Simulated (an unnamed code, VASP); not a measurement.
AlN in VASP and in the unnamed code

```
Al N
1.0
     3.10667    0.00000    0.00000
    -1.55333    2.69045    0.00000
     0.00000    0.00000    4.97840
Al N
2 2
Direct
  0.33333 0.66667 0.00169
  0.66667 0.33333 0.50169
  0.28936 0.63448 0.36591
  0.66667 0.33333 0.88331
```

Alike in both runs: task single point; functional r2SCAN; k mesh 12 × 12 × 6; occupations gaussian, width 0.05 eV; no spin polarisation.

```csv
,VASP,unnamed code
version,VASP 6.6.1,unnamed code
potentials or method,"VASP PAW PBE potentials, release 64 (Al, N)","scalar-relativistic, plane waves, PAW"
plane-wave cutoff (eV),520,500
valence electrons in the cell,16,16
```

```csv
,VASP,unnamed code,unnamed code less VASP
gap on the k mesh at the Fermi level (eV),4.88,4.84,-0.039
least direct gap on the mesh (eV),4.88,4.84,-0.039
pressure (GPa),1.3,1.7,+0.36
"traceless stress, the component that is largest in VASP (GPa)",-4.89,-4.80,+0.090
rms of the force components (eV/Å),0.960,0.950,-0.0102
```

VASP's potentials were made for PBE, not for r2SCAN. Atom by atom the forces differ by 0.011 eV/Å (rms over components). The functional is the same, so the differences come from potentials, cutoffs and numerics.

Cost of the runs:

- unnamed code: 34 s of wall time on 1 thread of an Intel Xeon Platinum 8375C (Ice Lake), started by `dft run input.yaml --threads 1 --pin off --max-ram 2560MiB --backend cpu --events-out ev --progress --plain --runs-dir out`.

Each run was timed once on a host shared with other jobs, which can slow it. A time includes anything else that the run computed. The unnamed code was a development build.
